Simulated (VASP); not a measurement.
Si:

```
Si
1.0
     2.52700    0.00000    0.00000
    -1.26350    2.18845    0.00000
     0.00000    0.00000    2.37300
Si
1
Direct
  0.00000 0.00000 0.00000
```

This isn't the form of Si at room conditions, which is diamond.

| Item | Value |
| --- | --- |
| Program | VASP 6.6.1 |
| Task | relaxation of cell and atoms |
| Functional | r2SCAN |
| Potentials or basis | VASP PAW PBE potentials, release 64 (Si) |
| Cutoff | 550 eV |
| k mesh | 13 × 13 × 12 |
| Occupations | methfessel-paxton, width 0.1 eV |
| Spin | no spin polarisation |

At the start: pressure 19.1 GPa; volume 13.12 Å³/atom.

How do energy, volume and symmetry change on relaxing?

Over 7 steps the energy falls by 96.6 meV/atom and the volume is 14.93 Å³/atom (+13.8 %); space group P6/mmm (No. 191, to 0.1 Å) before and after.

Step by step:
```tsv
step	energy change (eV)	largest force (eV/Å)	pressure (GPa)	volume (Å³)
1	0.0000	0.0000	19.08	13.12
2	-0.0557	0.0000	-8.19	16.32
3	-0.0962	0.0000	0.18	14.91
4	-0.0962	0.0000	-0.11	14.95
5	-0.0964	0.0000	-0.36	14.99
6	-0.0966	0.0000	-0.25	14.98
7	-0.0966	0.0000	0.07	14.93
```

Final structure:
```
CELL_PARAMETERS angstrom
2.63162 0.00000 0.00000
-1.31581 2.27905 0.00000
0.00000 0.00000 2.48959
ATOMIC_POSITIONS crystal
Si 0.00000 0.00000 0.00000
```

Caveat: the PAW data sets were made with another functional, which shifts forces and pressure a little.

The r2SCAN cell relaxation behind this took 4.1 min of wall time on one MPI rank of Intel Xeon 8481C. Launch command: `mpirun -np 1 vasp_std > vasp.out`. The host was shared with other jobs.
